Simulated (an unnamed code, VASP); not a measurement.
Two plane-wave programs on CdSe

The input INCAR:

```
SYSTEM = CdSe
PREC = Accurate
ENCUT = 520
EDIFF = 1E-7
ISMEAR = 0
SIGMA = 0.01
LREAL = .FALSE.
LASPH = .TRUE.
NELM = 60
ALGO = Normal
ISIF = 2
LWAVE = .FALSE.
LCHARG = .FALSE.
GGA = PS
NBANDS = 16
```

File KPOINTS:

```
Automatic mesh
0
G
  6 6 6
  0 0 0
```

File POSCAR:

```
CdSe
1.0
    0.0000000000      3.0677809659      3.0677809659
    3.0677809659      0.0000000000      3.0677809659
    3.0677809659      3.0677809659      0.0000000000
Cd Se
1 1
Direct
    0.0000000000      0.0000000000      0.0000000000
    0.2500000000      0.2500000000      0.2500000000
```

Input for the unnamed code:

```yaml
crystal:
  lattice:
    - [0.0, 3.0677809659, 3.0677809659]
    - [3.0677809659, 0.0, 3.0677809659]
    - [3.0677809659, 3.0677809659, 0.0]
  atoms:
    - { symbol: Cd, position: [0.0, 0.0, 0.0] }
    - { symbol: Se, position: [0.25, 0.25, 0.25] }
kpoints:
  mp_grid: { grid: [6, 6, 6] }
hamiltonian:
  xc: pbesol
scf:
  occupations: { method: fixed }
  n_extra_bands: 4
output:
  forces: true
  stress: true
  eigenvalues: true
```

Alike in both runs: task single point; functional PBEsol; k mesh 6 × 6 × 6; no spin polarisation.

```csv
,VASP,unnamed code
version,VASP 6.6.1,unnamed code
potentials or method,"VASP PAW PBE potentials, release 64 (Cd, Se)",plane waves
plane-wave cutoff (eV),520,420
occupations,"gaussian, width 0.01 eV",fixed
valence electrons in the cell,18,36
```

```csv
,VASP,unnamed code,unnamed code less VASP
gap on the k mesh at the Fermi level (eV),0.43,0.43,-0.001
pressure (GPa),-1.0,-1.3,-0.30
```

VASP's potentials were made for PBE, not for PBEsol. VASP's potentials hold 18 valence electrons a cell and the unnamed code's 36, so a difference there can come from the potentials and not from the codes.

Run times:

- unnamed code: 6.2 s of wall time on 4 threads (processor not recorded), started by `dft run input.yaml --threads 4 --pin off --max-ram 3686MiB --backend cpu --events-out ev --progress --plain --runs-dir out`.

Each time is that of a single run on a host shared with other jobs, which can slow it. A run may also have computed things that aren't shown. The unnamed code was a development build. These times show the scale of the cost.
